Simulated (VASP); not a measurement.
# Nb2Te5 (F-43m) in VASP: single point with PBE

Aim: the single point of Nb2Te5 with PBE.

Everything below comes from runs of VASP 6.6.1. Logs are shortened: lines on timing, memory, paths and dates and some standing lists are left out, and cuts for length are marked.

## (1) The cell of the first run

It takes space group F-43m (No. 216, cubic). Conventional cell: a = 10.341 Å, b = 10.341 Å, c = 10.341 Å, α = 90.00°, β = 90.00°, γ = 90.00°. Nb (site symmetry -43m) has 4 Te at 2.56 Å within 3.4 Å. Within 5.6 Å of Nb (site symmetry -43m) lie 16 Te at 4.24 to 4.48 Å and 6 Nb at 5.17 Å. Within 3.4 Å of Te (site symmetry 3m) lie 1 Nb at 2.56 Å and 3 Te at 3.14 Å. Within 5.7 Å of Te (site symmetry -43m) lie 12 Te at 4.35 Å and 8 Nb at 4.48 Å.

The cell was generated, and may not be a known phase.

## (2) Single point, PBE

INCAR reads:

```
  ALGO = Normal
  EDIFF = 1E-6
  ENCUT = 500
  GGA = PE
  GGA_COMPAT = False
  ISIF = 2
  ISMEAR = 0
  LASPH = True
  LCHARG = False
  LREAL = False
  LWAVE = False
  NBANDS = 37
  NELM = 120
  PREC = Accurate
  SIGMA = 0.2
```

KPOINTS reads:

```
k-points
0
Gamma
  3 3 3
```

POSCAR reads:

```
Nb2Te5
1.0
    0.0000000000      5.1706425502      5.1706425502
    5.1706425502      0.0000000000      5.1706425502
    5.1706425502      5.1706425502      0.0000000000
Nb Te
2 5
Direct
    0.0000000000      0.0000000000      0.0000000000
    0.5000000000      0.5000000000      0.5000000000
    0.8573023238      0.8573023238      0.8573023238
    0.8573023238      0.8573023238      0.4280930287
    0.8573023238      0.4280930287      0.8573023238
    0.4280930287      0.8573023238      0.8573023238
    0.2500000000      0.2500000000      0.2500000000
```

Potentials or basis: VASP PAW PBE potentials, release 64 (Nb_sv, Te).

The run is started by

```
> cat potpaw_PBE.64/Nb_sv/POTCAR potpaw_PBE.64/Te/POTCAR > POTCAR
> mpirun -np 1 vasp_std > vasp.out
```

OUTCAR:

```text
EDIFF = 1E-6
   ENCUT = 500
   GGA = PE
   ISIF = 2
   ISMEAR = 0
   LASPH = True
   LREAL = False
   NELM = 120
   PREC = Accurate

 ion  position               nearest neighbor table
   1  0.000  0.000  0.000-   3 2.56   4 2.56   5 2.56   6 2.56
   2  0.500  0.500  0.500-
   3  0.857  0.857  0.857-   1 2.56   4 3.14   5 3.14   6 3.14
   4  0.857  0.857  0.428-   1 2.56   3 3.14   5 3.14   6 3.14
   5  0.857  0.428  0.857-   1 2.56   3 3.14   4 3.14   6 3.14
   6  0.428  0.857  0.857-   1 2.56   3 3.14   4 3.14   5 3.14
   7  0.250  0.250  0.250-

  LATTYP: Found a face centered cubic cell.
 ALAT       =    10.3412851004

  Lattice vectors:

 A1 = (   0.0000000000,   5.1706425502,   5.1706425502)
 A2 = (   5.1706425502,   0.0000000000,   5.1706425502)
 A3 = (   5.1706425502,   5.1706425502,   0.0000000000)

Analysis of symmetry for initial positions (statically):
=====================================================================
 Subroutine PRICEL returns:
 Original cell was already a primitive cell.

 Routine SETGRP: Setting up the symmetry group for a
 face centered cubic supercell.

 Subroutine GETGRP returns: Found 24 space group operations
 (whereof 24 operations were pure point group operations)
 out of a pool of 48 trial point group operations.

The static configuration has the point symmetry T_d .

Analysis of symmetry for dynamics (positions and initial velocities):
=====================================================================
 Subroutine PRICEL returns:
 Original cell was already a primitive cell.

 Routine SETGRP: Setting up the symmetry group for a
 face centered cubic supercell.

 Subroutine GETGRP returns: Found 24 space group operations
 (whereof 24 operations were pure point group operations)
 out of a pool of 48 trial point group operations.

The dynamic configuration has the point symmetry T_d .

 Subroutine INISYM returns: Found 24 space group operations
 (whereof 24 operations are pure point group operations),
 and found     1 'primitive' translations

----------------------------------------------------------------------------------------

                                     Primitive cell

  volume of cell :     276.4799

  direct lattice vectors                    reciprocal lattice vectors
     0.000000000  5.170642550  5.170642550    -0.096699781  0.096699781  0.096699781
     5.170642550  0.000000000  5.170642550     0.096699781 -0.096699781  0.096699781
     5.170642550  5.170642550  0.000000000     0.096699781  0.096699781 -0.096699781

  length of vectors
     7.312392821  7.312392821  7.312392821     0.167488933  0.167488933  0.167488933

  position of ions in fractional coordinates (direct lattice)
     0.000000000  0.000000000  0.000000000
     0.500000000  0.500000000  0.500000000
     0.857302324  0.857302324  0.857302324
     0.857302324  0.857302324  0.428093029
     0.857302324  0.428093029  0.857302324
     0.428093029  0.857302324  0.857302324
     0.250000000  0.250000000  0.250000000

  ion indices of the primitive-cell ions
   primitive index   ion index
                 1           1
                 2           2
                 3           3
                 4           4
                 5           5
                 6           6
                 7           7

----------------------------------------------------------------------------------------

 KPOINTS: k-points

Automatic generation of k-mesh.
 Grid dimensions read from file:
 generate k-points for:    3    3    3

 Generating k-lattice:

  Cartesian coordinates                     Fractional coordinates (reciprocal lattice)
    -0.032233260  0.032233260  0.032233260     0.333333333  0.000000000  0.000000000
     0.032233260 -0.032233260  0.032233260     0.000000000  0.333333333  0.000000000
     0.032233260  0.032233260 -0.032233260     0.000000000  0.000000000  0.333333333

  Length of vectors
     0.055829644  0.055829644  0.055829644

  Shift w.r.t. Gamma in fractional coordinates (k-lattice)
     0.000000000  0.000000000  0.000000000

 Subroutine IBZKPT returns following result:
 ===========================================

 Found      4 irreducible k-points:

 Following reciprocal coordinates:
            Coordinates               Weight
  0.000000  0.000000  0.000000      1.000000
  0.333333  0.000000  0.000000      8.000000
  0.333333  0.333333  0.000000      6.000000
 -0.333333  0.333333  0.000000     12.000000
   k-points           NKPTS =      4   k-points in BZ     NKDIM =      4   number of bands    NBANDS=     37
   number of dos      NEDOS =    301   number of ions     NIONS =      7
   total plane-waves  NPLWV = 157464
   dimension x,y,z NGX =    54 NGY =   54 NGZ =   54
   dimension x,y,z NGXF=   108 NGYF=  108 NGZF=  108
   ions per type =               2   5
   NGX,Y,Z   is equivalent  to a cutoff of  12.28, 12.28, 12.28 a.u.
   NGXF,Y,Z  is equivalent  to a cutoff of  24.55, 24.55, 24.55 a.u.
 SYSTEM =  unknown system
   PREC   = accura    normal or accurate (medium, high low for compatibility)
   ISTART =      0    job   : 0-new  1-cont  2-samecut
   ICHARG =      2    charge: 1-file 2-atom 10-const
   ISPIN  =      1    spin polarized calculation?
   LNONCOLLINEAR =      F non collinear calculations
   LSORBIT =      F    spin-orbit coupling
   LASPH  =      T    aspherical Exc in radial PAW
   ENCUT  =  500.0 eV  36.75 Ry    6.06 a.u.  13.33 13.33 13.33*2*pi/ulx,y,z
   NELM   =    120;   NELMIN=  2; NELMDL= -5     # of ELM steps
   EDIFF  = 0.1E-05   stopping-criterion for ELM
   LREAL  =      F    real-space projection
   EDIFFG = 0.1E-04   stopping-criterion for IOM
   NSW    =      0    number of steps for IOM
   IBRION =     -1    ionic relax: 0-MD 1-quasi-New 2-CG
   NFREE  =      0    steps in history (QN), initial steepest desc. (CG)
   ISIF   =      2    stress and relaxation
   ISYM   =      2    0-nonsym 1-usesym 2-fastsym
   POTIM  = 0.5000    time-step for ionic-motion
   TEBEG  =    0.0;   TEEND  =   0.0 temperature during run
   PSTRESS=    0.0 pullay stress
   NELECT =      56.0000    total number of electrons
   NUPDOWN=      -1.0000    fix difference up-down
   EMIN   =  10.00;   EMAX   =-10.00  energy-range for DOS
   EFERMI =   0.00;   METHOD = LEGACY
   ISMEAR =     0;   SIGMA  =   0.20  broadening in eV -4-tet -1-fermi 0-gaus
   EFERMI_NEDOS =   21; number of points for ismear=-14 and -15
   IALGO  =     38    algorithm
   IMIX   =      4    mixing-type and parameters
     AMIX     =   0.40;   BMIX     =  1.00
     AMIX_MAG =   1.60;   BMIX_MAG =  1.00
  volume/ion in A,a.u.               =      39.50       266.54
  Fermi-wavevector in a.u.,A,eV,Ry     =   0.961427  1.816834 12.576435  0.924342
  Thomas-Fermi vector in A             =   2.090798
   LORBIT       =      0    0 simple, 1 ext, 2 COOP (PROOUT), +10 PAW based schemes
   GGA     = PE    functional components
   LHFCALC =     F    Hartree Fock is set to
   AEXX    =    0.0000 exact exchange contribution
   IVDW    =     0    specifies the selected vdW correction
   LEPSILON=     F    determine dielectric tensor
   LRPA    =     F    only Hartree local field effects (RPA)
 non-spin polarized calculation
 Gauss-broadening in eV      SIGMA  =   0.20
  energy-cutoff  :      500.00
  volume of cell :      276.48
 maximum number of plane-waves:      7036
 NGX is ok and might be reduce to    54

 number of electron      56.0000003 magnetization

 Free energy of the ion-electron system (eV)
  ---------------------------------------------------
  ext. energy  EPLUGINS =         0.00000000
  ---------------------------------------------------
  free energy    TOTEN  =       -26.51958187 eV

  energy without entropy =      -26.15546102  energy(sigma->0) =      -26.33752144

 E-fermi :   3.8964     XC(G=0):  -8.4241

 val. band max:        3.8515352478   @ k =   0.3333   0.3333   0.0000
 cond. band min:       3.9276521298   @ k =   0.3333   0.0000   0.0000
 fundamental gap:      0.0761168819
 Fermi energy:         3.8963660138

 k-point     1 :       0.0000    0.0000    0.0000
  band No.  band energies     occupation
      1     -52.1370      2.00000
      2     -50.9456      2.00000
      3     -28.1784      2.00000
      4     -28.1784      2.00000
      5     -28.1784      2.00000
      6     -27.1139      2.00000
[... 29 lines left out ...]
     36       5.0366      0.00000
     37       7.0260      0.00000

 k-point     2 :       0.3333    0.0000    0.0000
  band No.  band energies     occupation
      1     -52.1370      2.00000
      2     -50.9456      2.00000
      3     -28.1784      2.00000
      4     -28.1784      2.00000
      5     -28.1784      2.00000
      6     -27.1140      2.00000
[... 29 lines left out ...]
     36       5.5209      0.00000
     37       5.8360      0.00000

 k-point     3 :       0.3333    0.3333    0.0000
  band No.  band energies     occupation
      1     -52.1370      2.00000
      2     -50.9456      2.00000
      3     -28.1784      2.00000
      4     -28.1784      2.00000
      5     -28.1784      2.00000
      6     -27.1140      2.00000
[... 29 lines left out ...]
     36       5.9341      0.00000
     37       6.3381      0.00000

 k-point     4 :      -0.3333    0.3333    0.0000
  band No.  band energies     occupation
      1     -52.1370      2.00000
      2     -50.9456      2.00000
      3     -28.1784      2.00000
      4     -28.1784      2.00000
      5     -28.1784      2.00000
      6     -27.1140      2.00000
[... 29 lines left out ...]
     36       5.9253      0.00000
     37       6.0659      0.00000

------------------------ aborting loop because EDIFF is reached ----------------------------------------

  FORCE on cell =-STRESS in cart. coord.  units (eV):
  Direction    XX          YY          ZZ          XY          YZ          ZX
  --------------------------------------------------------------------------------------
  -------------------------------------------------------------------------------------
  Total        0.3502069      0.3502069      0.3502069      0.0000000      0.0000000      0.0000000
  in kB        2.0294190      2.0294190      2.0294190      0.0000000      0.0000000      0.0000000
  external PRESSURE =       2.0294190 kB  Pullay stress =       0.0000000 kB

 VOLUME and BASIS-vectors are now :
 -----------------------------------------------------------------------------
  energy-cutoff  :      500.00
  volume of cell :      276.48
      direct lattice vectors                 reciprocal lattice vectors
     0.000000000  5.170642550  5.170642550    -0.096699781  0.096699781  0.096699781
     5.170642550  0.000000000  5.170642550     0.096699781 -0.096699781  0.096699781
     5.170642550  5.170642550  0.000000000     0.096699781  0.096699781 -0.096699781

 POSITION                                       TOTAL-FORCE (eV/Angst)
 -----------------------------------------------------------------------------------
      0.00000      0.00000      0.00000        -0.000000      0.000000      0.000000
      5.17064      5.17064      5.17064        -0.000000     -0.000000      0.000000
      8.86561      8.86561      8.86561         0.057799      0.057799      0.057799
      6.64632      6.64632      8.86561        -0.057799     -0.057799      0.057799
      6.64632      8.86561      6.64632        -0.057799      0.057799     -0.057799
      8.86561      6.64632      6.64632         0.057799     -0.057799     -0.057799
      2.58532      2.58532      2.58532        -0.000000      0.000000      0.000000
 -----------------------------------------------------------------------------------
    total drift:                               -0.000001     -0.000001     -0.000001

  FREE ENERGIE OF THE ION-ELECTRON SYSTEM (eV)
  ---------------------------------------------------
  free  energy   TOTEN  =       -26.5195818657 eV

  energy  without entropy=      -26.1554610235  energy(sigma->0) =      -26.33752144
```

Run time: 2.2 min. Hardware: 1 thread of Intel Xeon (Emerald Rapids), shared host; peak memory 0.4 GiB.

What came out:

| Quantity | Value |
| --- | --- |
| Free energy | -26.5196 eV |
| Pressure | 0.2 GPa |
| Largest force | 0.100 eV/Å |
| Band gap on the k mesh | zero (bands 28 and 29 overlap by 0.06 eV) |

Forces in eV/Å, atoms in the order of the input:
```
Nb   0.000  0.000  0.000
Nb   0.000  0.000  0.000
Te   0.058  0.058  0.058
Te  -0.058 -0.058  0.058
Te  -0.058  0.058 -0.058
Te   0.058 -0.058 -0.058
Te   0.000  0.000  0.000
```

Caveat: spin-orbit coupling is left out, which moves the levels of the heavy elements.

The gap in the log of VASP goes by the Fermi energy; the results here count the filled bands.